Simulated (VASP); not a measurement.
A run of VASP 6.6.1 is set up as follows.

INCAR

```
PREC = Accurate
ENCUT = 600
EDIFF = 1E-6
ISMEAR = 0
SIGMA = 0.1
LREAL = F
LASPH = T
NELM = 200
ALGO = Normal
ISIF = 2
LWAVE = F
LCHARG = F
GGA = PE
NBANDS = 42
GGA_COMPAT = F
LMAXMIX = 6
```

File KPOINTS:

```
regular mesh
0
Gamma
  3 3 4
```

POSCAR

```
Ho3N
1.0
    6.7076829879      0.0000000000      0.0000000000
   -3.3538414940      5.8090238681      0.0000000000
    0.0000000000      0.0000000000      5.1473336233
Ho N
6 2
Direct
    0.3333333333      0.6666666667      0.5000000000
    0.6666666667      0.3333333333      0.5000000000
    0.6621684356      0.0000000000      0.0000000000
    0.0000000000      0.6621684356      0.0000000000
    0.3378315644      0.3378315644      0.0000000000
    0.0000000000      0.0000000000      0.5000000000
    0.3333333333      0.6666666667      0.0000000000
    0.6666666667      0.3333333333      0.0000000000
```

Potentials or basis: VASP PAW PBE potentials, release 64 (Ho_3, N), 4f in core.

Command:

```sh
$ cat potpaw_PBE.64/Ho_3/POTCAR potpaw_PBE.64/N/POTCAR > POTCAR
$ mpirun -np 1 vasp_std > vasp.out
```

Question: Estimate the pressure.

Answer: 0.3 GPa.

Question: Estimate the largest force.

Answer: 0.086 eV/Å.

Question: Estimate the band gap on the k mesh.

Answer: Zero (bands 32 and 33 overlap by 0.38 eV).

Forces in eV/Å, atoms in the order of the input:
```
Ho   0.000  0.000  0.000
Ho   0.000  0.000  0.000
Ho   0.086  0.000  0.000
Ho  -0.043  0.074  0.000
Ho  -0.043 -0.074  0.000
Ho   0.000  0.000  0.000
N    0.000  0.000  0.000
N    0.000  0.000  0.000
```

Caveat: the k points lie up to 0.36 Å⁻¹ apart; spin-orbit coupling is left out, which moves the levels of the heavy elements; the 4f electrons are frozen in the core, so they carry no moment and show no levels; the run has no spin polarisation. With open d or f shells a metallic result of PBE can be an artefact of self-interaction; +U or a hybrid may open a gap.

The PBE single point behind this (8 atoms in its input) took 86 s of wall time on one MPI rank of AMD EPYC 9R45 (Zen 5). The host was shared, so the time is rough.
